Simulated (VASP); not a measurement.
# Ti3Pt (Pm-3n) in VASP: single point with PBEsol

Aim: the single point of Ti3Pt with PBEsol.

Program: VASP 6.6.1. These are calculated values, not measurements. Logs are shortened: lines on timing, memory, paths and dates and some standing lists are left out, and cuts for length are marked.

### Step 1. The cell of the first run

It takes space group Pm-3n (No. 223, cubic). Conventional cell: a = 4.981 Å, b = 4.981 Å, c = 4.981 Å, α = 90.00°, β = 90.00°, γ = 90.00°. Ti (site symmetry -4m2) has 10 Ti at 2.49 to 3.05 Å and 4 Pt at 2.78 Å within 3.3 Å. Pt (site symmetry m-3) has 12 Ti at 2.78 Å within 3.7 Å.

### Step 2. Single point, PBEsol

INCAR

```
PREC = Accurate ; ENCUT = 500
EDIFF = 1E-6 ; ISMEAR = 0
SIGMA = 0.1 ; LREAL = False
LASPH = True ; NELM = 120
ALGO = Normal ; ISIF = 2
LWAVE = False ; LCHARG = False
GGA = PS ; NBANDS = 56
GGA_COMPAT = False
```

KPOINTS

```
Automatic mesh
0
Gamma
  8 8 8
```

POSCAR

```
Ti3Pt
1.0
    4.9810991802      0.0000000000      0.0000000000
    0.0000000000      4.9810991802      0.0000000000
    0.0000000000      0.0000000000      4.9810991802
Ti Pt
6 2
Direct
    0.2500000000      0.0000000000      0.5000000000
    0.5000000000      0.7500000000      0.0000000000
    0.7500000000      0.0000000000      0.5000000000
    0.5000000000      0.2500000000      0.0000000000
    0.0000000000      0.5000000000      0.7500000000
    0.0000000000      0.5000000000      0.2500000000
    0.0000000000      0.0000000000      0.0000000000
    0.5000000000      0.5000000000      0.5000000000
```

Potentials or basis: VASP PAW PBE potentials, release 64 (Ti_sv, Pt).

Launch:

```sh
$ cat potpaw_PBE.64/Ti_sv/POTCAR potpaw_PBE.64/Pt/POTCAR > POTCAR
$ mpirun -np 1 vasp_std > vasp.out
```

OUTCAR:

```text
PREC = Accurate
   ENCUT = 500
   EDIFF = 1E-6
   ISMEAR = 0
   LREAL = False
   LASPH = True
   NELM = 120
   ISIF = 2
   GGA = PS

 ion  position               nearest neighbor table
   1  0.250  0.000  0.500-   3 2.49   3 2.49   8 2.78   7 2.78   8 2.78   7 2.78
   2  0.500  0.750  0.000-   4 2.49   4 2.49   8 2.78   8 2.78   7 2.78   7 2.78
   3  0.750  0.000  0.500-   1 2.49   1 2.49   8 2.78   7 2.78   8 2.78   7 2.78
   4  0.500  0.250  0.000-   2 2.49   2 2.49   8 2.78   8 2.78   7 2.78   7 2.78
   5  0.000  0.500  0.750-   6 2.49   6 2.49   8 2.78   7 2.78   7 2.78   8 2.78
   6  0.000  0.500  0.250-   5 2.49   5 2.49   8 2.78   7 2.78   7 2.78   8 2.78
   7  0.000  0.000  0.000-   1 2.78   2 2.78   3 2.78   4 2.78   5 2.78   6 2.78   1 2.78   3 2.78
                             5 2.78   6 2.78   2 2.78   4 2.78
   8  0.500  0.500  0.500-   1 2.78   2 2.78   3 2.78   4 2.78   5 2.78   6 2.78   2 2.78   4 2.78
                             1 2.78   3 2.78   5 2.78   6 2.78

  LATTYP: Found a simple cubic cell.
 ALAT       =     4.9810991802

  Lattice vectors:

 A1 = (   4.9810991802,   0.0000000000,   0.0000000000)
 A2 = (   0.0000000000,   4.9810991802,   0.0000000000)
 A3 = (   0.0000000000,   0.0000000000,   4.9810991802)

Analysis of symmetry for initial positions (statically):
=====================================================================
 Subroutine PRICEL returns:
 Original cell was already a primitive cell.

 Routine SETGRP: Setting up the symmetry group for a
 simple cubic supercell.

 Subroutine GETGRP returns: Found 48 space group operations
 (whereof 24 operations were pure point group operations)
 out of a pool of 48 trial point group operations.

The static configuration has the point symmetry T_h .
 The point group associated with its full space group is O_h .

Analysis of symmetry for dynamics (positions and initial velocities):
=====================================================================
 Subroutine PRICEL returns:
 Original cell was already a primitive cell.

 Routine SETGRP: Setting up the symmetry group for a
 simple cubic supercell.

 Subroutine GETGRP returns: Found 48 space group operations
 (whereof 24 operations were pure point group operations)
 out of a pool of 48 trial point group operations.

The dynamic configuration has the point symmetry T_h .
 The point group associated with its full space group is O_h .

 Subroutine INISYM returns: Found 48 space group operations
 (whereof 24 operations are pure point group operations),
 and found     1 'primitive' translations

----------------------------------------------------------------------------------------

                                     Primitive cell

  volume of cell :     123.5878

  direct lattice vectors                    reciprocal lattice vectors
     4.981099180  0.000000000  0.000000000     0.200758902  0.000000000  0.000000000
     0.000000000  4.981099180  0.000000000     0.000000000  0.200758902  0.000000000
     0.000000000  0.000000000  4.981099180     0.000000000  0.000000000  0.200758902

  length of vectors
     4.981099180  4.981099180  4.981099180     0.200758902  0.200758902  0.200758902

  position of ions in fractional coordinates (direct lattice)
     0.250000000  0.000000000  0.500000000
     0.500000000  0.750000000  0.000000000
     0.750000000  0.000000000  0.500000000
     0.500000000  0.250000000  0.000000000
     0.000000000  0.500000000  0.750000000
     0.000000000  0.500000000  0.250000000
     0.000000000  0.000000000  0.000000000
     0.500000000  0.500000000  0.500000000

  ion indices of the primitive-cell ions
   primitive index   ion index
                 1           1
                 2           2
                 3           3
                 4           4
                 5           5
                 6           6
                 7           7
                 8           8

----------------------------------------------------------------------------------------

 KPOINTS: Automatic mesh

Automatic generation of k-mesh.
 Grid dimensions read from file:
 generate k-points for:    8    8    8

 Generating k-lattice:

  Cartesian coordinates                     Fractional coordinates (reciprocal lattice)
     0.025094863  0.000000000  0.000000000     0.125000000  0.000000000  0.000000000
     0.000000000  0.025094863  0.000000000     0.000000000  0.125000000  0.000000000
     0.000000000  0.000000000  0.025094863     0.000000000  0.000000000  0.125000000

  Length of vectors
     0.025094863  0.025094863  0.025094863

  Shift w.r.t. Gamma in fractional coordinates (k-lattice)
     0.000000000  0.000000000  0.000000000

 Subroutine IBZKPT returns following result:
 ===========================================

 Found     35 irreducible k-points:

 Following reciprocal coordinates:
            Coordinates               Weight
  0.000000  0.000000  0.000000      1.000000
  0.125000  0.000000  0.000000      6.000000
  0.250000  0.000000  0.000000      6.000000
  0.375000  0.000000  0.000000      6.000000
  0.500000  0.000000  0.000000      3.000000
  0.125000  0.125000  0.000000     12.000000
[... 16 lines left out ...]
  0.375000  0.375000  0.125000     24.000000
  0.500000  0.375000  0.125000     24.000000
 [... further k-points ...]
   k-points           NKPTS =     35   k-points in BZ     NKDIM =     35   number of bands    NBANDS=     56
   number of dos      NEDOS =    301   number of ions     NIONS =      8
   total plane-waves  NPLWV =  46656
   dimension x,y,z NGX =    36 NGY =   36 NGZ =   36
   dimension x,y,z NGXF=    72 NGYF=   72 NGZF=   72
   ions per type =               6   2
   NGX,Y,Z   is equivalent  to a cutoff of  12.02, 12.02, 12.02 a.u.
   NGXF,Y,Z  is equivalent  to a cutoff of  24.03, 24.03, 24.03 a.u.
 SYSTEM =  unknown system
   PREC   = accura    normal or accurate (medium, high low for compatibility)
   ISTART =      0    job   : 0-new  1-cont  2-samecut
   ICHARG =      2    charge: 1-file 2-atom 10-const
   ISPIN  =      1    spin polarized calculation?
   LNONCOLLINEAR =      F non collinear calculations
   LSORBIT =      F    spin-orbit coupling
   LASPH  =      T    aspherical Exc in radial PAW
   ENCUT  =  500.0 eV  36.75 Ry    6.06 a.u.   9.08  9.08  9.08*2*pi/ulx,y,z
   NELM   =    120;   NELMIN=  2; NELMDL= -5     # of ELM steps
   EDIFF  = 0.1E-05   stopping-criterion for ELM
   LREAL  =      F    real-space projection
   EDIFFG = 0.1E-04   stopping-criterion for IOM
   NSW    =      0    number of steps for IOM
   IBRION =     -1    ionic relax: 0-MD 1-quasi-New 2-CG
   NFREE  =      0    steps in history (QN), initial steepest desc. (CG)
   ISIF   =      2    stress and relaxation
   ISYM   =      2    0-nonsym 1-usesym 2-fastsym
   POTIM  = 0.5000    time-step for ionic-motion
   TEBEG  =    0.0;   TEEND  =   0.0 temperature during run
   PSTRESS=    0.0 pullay stress
   NELECT =      92.0000    total number of electrons
   NUPDOWN=      -1.0000    fix difference up-down
   EMIN   =  10.00;   EMAX   =-10.00  energy-range for DOS
   EFERMI =   0.00;   METHOD = LEGACY
   ISMEAR =     0;   SIGMA  =   0.10  broadening in eV -4-tet -1-fermi 0-gaus
   EFERMI_NEDOS =   21; number of points for ismear=-14 and -15
   IALGO  =     38    algorithm
   IMIX   =      4    mixing-type and parameters
     AMIX     =   0.40;   BMIX     =  1.00
     AMIX_MAG =   1.60;   BMIX_MAG =  1.00
  volume/ion in A,a.u.               =      15.45       104.25
  Fermi-wavevector in a.u.,A,eV,Ry     =   1.483698  2.803783 29.951328  2.201360
  Thomas-Fermi vector in A             =   2.597327
   LORBIT       =      0    0 simple, 1 ext, 2 COOP (PROOUT), +10 PAW based schemes
   GGA     = PS    functional components
   LHFCALC =     F    Hartree Fock is set to
   AEXX    =    0.0000 exact exchange contribution
   IVDW    =     0    specifies the selected vdW correction
   LEPSILON=     F    determine dielectric tensor
   LRPA    =     F    only Hartree local field effects (RPA)
 non-spin polarized calculation
 Gauss-broadening in eV      SIGMA  =   0.10
  energy-cutoff  :      500.00
  volume of cell :      123.59
 maximum number of plane-waves:      3178
   NGX = 19   NGY = 19   NGZ = 19

 number of electron      92.0000037 magnetization

 Free energy of the ion-electron system (eV)
  ---------------------------------------------------
  ext. energy  EPLUGINS =         0.00000000
  ---------------------------------------------------
  free energy    TOTEN  =       -69.40290938 eV

  energy without entropy =      -69.35860721  energy(sigma->0) =      -69.38075830

 E-fermi :   9.6222     XC(G=0): -12.5256

 val. band max:        9.6202997799   @ k =   0.5000   0.5000   0.5000
 cond. band min:       9.6440891718   @ k =   0.5000   0.5000   0.3750
 fundamental gap:      0.0237893919
 Fermi energy:         9.6222266046

 k-point     1 :       0.0000    0.0000    0.0000
  band No.  band energies     occupation
      1     -46.6344      2.00000
      2     -46.5628      2.00000
      3     -46.5628      2.00000
      4     -46.3668      2.00000
      5     -46.3668      2.00000
      6     -46.3668      2.00000
[... 48 lines left out ...]
     55      12.1861      0.00000
     56      12.1861      0.00000

 k-point     2 :       0.1250    0.0000    0.0000
  band No.  band energies     occupation
      1     -46.6300      2.00000
      2     -46.5648      2.00000
      3     -46.5572      2.00000
      4     -46.3752      2.00000
      5     -46.3668      2.00000
      6     -46.3668      2.00000
[... 48 lines left out ...]
     55      12.2097      0.00000
     56      12.2107      0.00000

 k-point     3 :       0.2500    0.0000    0.0000
  band No.  band energies     occupation
      1     -46.6188      2.00000
      2     -46.5706      2.00000
      3     -46.5398      2.00000
      4     -46.3988      2.00000
      5     -46.3669      2.00000
      6     -46.3669      2.00000
[... 1172 lines left out ...]
 k-point    23 :       0.3750    0.3750    0.1250
  band No.  band energies     occupation
      1     -46.5806      2.00000
      2     -46.5341      2.00000
      3     -46.5060      2.00000
      4     -46.4411      2.00000
      5     -46.4277      2.00000
      6     -46.3755      2.00000
[... 48 lines left out ...]
     55      11.7883      0.00000
     56      11.9285      0.00000

 k-point    24 :       0.5000    0.3750    0.1250
  band No.  band energies     occupation
      1     -46.5788      2.00000
      2     -46.5269      2.00000
      3     -46.4775      2.00000
      4     -46.4744      2.00000
      5     -46.4322      2.00000
      6     -46.3755      2.00000
[... 48 lines left out ...]
     55      11.6633      0.00000
     56      11.8214      0.00000

 [... further k-points ...]

------------------------ aborting loop because EDIFF is reached ----------------------------------------

  FORCE on cell =-STRESS in cart. coord.  units (eV):
  Direction    XX          YY          ZZ          XY          YZ          ZX
  --------------------------------------------------------------------------------------
  -------------------------------------------------------------------------------------
  Total       -0.1763782     -0.1763782     -0.1763782      0.0000000      0.0000000     -0.0000000
  in kB       -2.2865461     -2.2865461     -2.2865461      0.0000000      0.0000000     -0.0000000
  external PRESSURE =      -2.2865461 kB  Pullay stress =       0.0000000 kB

 VOLUME and BASIS-vectors are now :
 -----------------------------------------------------------------------------
  energy-cutoff  :      500.00
  volume of cell :      123.59
      direct lattice vectors                 reciprocal lattice vectors
     4.981099180  0.000000000  0.000000000     0.200758902  0.000000000  0.000000000
     0.000000000  4.981099180  0.000000000     0.000000000  0.200758902  0.000000000
     0.000000000  0.000000000  4.981099180     0.000000000  0.000000000  0.200758902

 POSITION                                       TOTAL-FORCE (eV/Angst)
 -----------------------------------------------------------------------------------
      1.24527      0.00000      2.49055         0.000000     -0.000000     -0.000000
      2.49055      3.73582      0.00000         0.000000      0.000000      0.000000
      3.73582      0.00000      2.49055        -0.000000     -0.000000      0.000000
      2.49055      1.24527      0.00000        -0.000000      0.000000     -0.000000
      0.00000      2.49055      3.73582         0.000000     -0.000000     -0.000000
      0.00000      2.49055      1.24527        -0.000000      0.000000      0.000000
      0.00000      0.00000      0.00000        -0.000000      0.000000     -0.000000
      2.49055      2.49055      2.49055        -0.000000      0.000000     -0.000000
 -----------------------------------------------------------------------------------
    total drift:                                0.000000      0.000000     -0.000000

  FREE ENERGIE OF THE ION-ELECTRON SYSTEM (eV)
  ---------------------------------------------------
  free  energy   TOTEN  =       -69.4029093837 eV

  energy  without entropy=      -69.3586072077  energy(sigma->0) =      -69.38075830
```

Wall time 5.4 min (1 thread of Intel Xeon 8481C, shared host); peak memory 0.31 GiB.

What came out:

```yaml
Free_energy: -69.4029 eV
Pressure: -0.2 GPa
Band_gap_on_the_k_mesh: zero (bands 46 and 47 overlap by 0.53 eV)
```

Caveat: the PAW data sets were made with another functional, which shifts forces and pressure a little; spin-orbit coupling is left out, which moves the levels of the heavy elements.

The gap in the log of VASP goes by the Fermi energy; the results here count the filled bands.